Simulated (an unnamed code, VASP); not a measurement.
**Two plane-wave programs on TiSe2**

Contents of INCAR:

```
SYSTEM = TiSe2
PREC = Accurate
ENCUT = 500
EDIFF = 1E-6
ISMEAR = -1
SIGMA = 0.05
LREAL = .False.
LASPH = .True.
NELM = 120
ALGO = Normal
ISIF = 2
LWAVE = .False.
LCHARG = .False.
GGA = LIBXC
LIBXC1 = GGA_X_B88
LIBXC2 = GGA_C_PBE
NBANDS = 19
GGA_COMPAT = .False.
```

The input KPOINTS:

```
Automatic mesh
0
Gamma
  9 9 5
  0 0 0
```

File POSCAR:

```
TiSe2
1.0
    3.5594179010      0.0000000000      0.0000000000
   -1.7797089505      3.0825463250      0.0000000000
    0.0000000000      0.0000000000      6.0437627482
Se Ti
2 1
Direct
    0.6666666667      0.3333333333      0.7448000000
    0.3333333333      0.6666666667      0.2552000000
    0.0000000000      0.0000000000      0.0000000000
```

File input.yaml:

```yaml
crystal:
  lattice:
    - [3.559417901, 0.0, 0.0]
    - [-1.7797089505, 3.082546325, 0.0]
    - [0.0, 0.0, 6.0437627482]
  atoms:
    - { symbol: Se, position: [0.6666666667, 0.3333333333, 0.7448] }
    - { symbol: Se, position: [0.3333333333, 0.6666666667, 0.2552] }
    - { symbol: Ti, position: [0.0, 0.0, 0.0] }
hamiltonian:
  xc: { exchange: b88, correlation: pbe }
  pseudopotentials: { kind: paw }
kpoints:
  mp_grid: { grid: [9, 9, 5] }
scf:
  occupations: { method: fermi_dirac, width: 0.05 }
output:
  forces: true
  stress: true
  eigenvalues: true
```

Alike in both runs: task single point; functional b88 exchange, pbe correlation; k mesh 9 × 9 × 5; occupations fermi-dirac, width 0.05 eV; no spin polarisation.

|  | VASP | unnamed code |
| --- | --- | --- |
| version | VASP 6.6.1 | unnamed code |
| potentials or method | VASP PAW PBE potentials, release 64 (Se, Ti_sv) | unnamed-code PAW |
| plane-wave cutoff (eV) | 500 | 420 |
| valence electrons in the cell | 24 | 44 |

The unnamed code gave:

| Item | Value |
| --- | --- |
| gap on the k mesh at the Fermi level (eV) | none |
| pressure (GPa) | -0.3 |
| traceless stress, the component that is largest in VASP (GPa) | 0.68 |
| rms of the force components (eV/Å) | 0.066 |

Task: What did VASP give for the same quantities?

Result: gap on the k mesh at the Fermi level (eV): none; pressure (GPa): -0.2; traceless stress, the component that is largest in VASP (GPa): 0.70; rms of the force components (eV/Å): 0.058.

VASP's potentials were made for PBE, not for b88 exchange, pbe correlation. Atom by atom the forces differ by 0.008 eV/Å (rms over components). A gap of «none» marks a metal or a gap that the smearing closes. VASP's potentials hold 24 valence electrons a cell and the unnamed code's 44, so a difference there can come from the potentials and not from the codes.

Time and hardware:

|  | VASP | unnamed code |
| --- | --- | --- |
| wall time | not given | 2.4 s |
| run on | 1 core | 2 threads |
| processor | AMD EPYC 9R45 (Zen 5) | Arm Neoverse V1 |
| launch command | `mpirun -np 1 vasp_std > vasp.out` | `dft run input.yaml --threads 2 --pin off --max-ram 5120MiB --backend cpu --events-out ev --progress --plain --runs-dir out` |

Each time is that of a single run on a host shared with other jobs, which can slow it. A run may also have computed things that aren't shown. The unnamed code was a development build. These times show the scale of the cost.
